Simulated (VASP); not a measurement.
Wanted: the native input for a VASP 6.6.1 run.

```yaml
Task: single point
Functional: LDA
Potentials_or_basis: VASP PAW LDA potentials, release 64 (Mg, O)
Cutoff: 520 eV
k_mesh: 9 × 9 × 1
Occupations: gaussian, width 0.02 eV
Spin: no spin polarisation
Dipole_correction: yes
Further_INCAR_settings: ALGO = Normal; EDIFF = 1e-06; NBANDS = 11; NELMDL = -8
```

The structure of MgO lies in POSCAR:

```
MgO
1.0
    3.0830000000      0.0000000000      0.0000000000
   -1.5415000000      2.6699563199      0.0000000000
    0.0000000000      0.0000000000     28.0000000000
Mg O
1 1
Direct
    0.3333333333      0.6666666667      0.5178571429
    0.6666666667      0.3333333333      0.4821428571
```

These files were run (other wordings do the same):

INCAR

```
PREC = Accurate ; ENCUT = 520
EDIFF = 1E-6 ; ISMEAR = 0
SIGMA = 0.02 ; LREAL = F
LASPH = T ; NELM = 120
ALGO = Normal ; ISIF = 2
LWAVE = F ; LCHARG = F
LDIPOL = T ; IDIPOL = 3
DIPOL = 0.5 0.5 0.500 ; NBANDS = 11
GGA_COMPAT = F ; NELMDL = -8
```

KPOINTS

```
Automatic mesh
0
Gamma
  9 9 1
```

Potentials or basis: VASP PAW LDA potentials, release 64 (Mg, O).

The run is started by

```sh
$ cat potpaw_LDA.64/Mg/POTCAR potpaw_LDA.64/O/POTCAR > POTCAR
$ mpirun -np 1 vasp_std > vasp.out
```

It gave:

* Largest force: 4.611 eV/Å
* Band gap on the k mesh: zero (filled and empty bands touch)

It took 22 s on 1 thread of Intel(R) Xeon(R) 6975P-C (Granite Rapids), on a shared host, peak memory 0.26 GiB.
